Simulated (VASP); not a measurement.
**Al2O3: single point with LDA**

Al2O3:

```
Al O
1.0
     1.46234    0.84428    5.61878
    -1.46234    0.84428    5.61878
     0.00000   -1.68856    5.61878
Al O
2 3
Cartesian
  0.0000 0.0000 13.6041
  0.0000 0.0000 5.1705
  0.0000 0.0000 16.3815
  0.0000 0.0000 7.0439
  0.0000 0.0000 3.2615
```

* Program: VASP 6.6.1
* Task: single point
* Functional: LDA
* Potentials or basis: VASP PAW LDA potentials, release 64 (Al, O)
* Cutoff: 600 eV
* k mesh: 7 × 7 × 7
* Occupations: gaussian, width 0.01 eV
* Spin: no spin polarisation

```yaml
Pressure: 17.4 GPa
Largest_force: 0.232 eV/Å
Band_gap_on_the_k_mesh: 4.93 eV
```

Forces in eV/Å, atoms in the order of the input:
```
Al   0.000  0.000 -0.047
Al   0.000  0.000 -0.027
O    0.000  0.000 -0.017
O    0.000  0.000 -0.140
O    0.000  0.000  0.232
```

Stress tensor (GPa, compression positive):
```
19.18  0.00  0.00
 0.00 19.18  0.00
 0.00  0.00 13.80
```

Levels at points of the mesh, in eV from the valence-band top:
```csv
k point,band 8,band 9,band 10,band 11,band 12,band 13,band 14,band 15,band 16,band 17
"(0.00, 0.00, 0.00)",-2.18,-2.18,-1.15,-1.15,0.00,4.93,7.94,8.35,12.83,12.83
```

Run time: 4 min on 1 thread of Intel Xeon 8259CL, on a shared host, peak memory 0.25 GiB.

Caveat: the cell stands under pressure; an odd mesh through Γ misses points on the zone boundary, where band edges can lie.
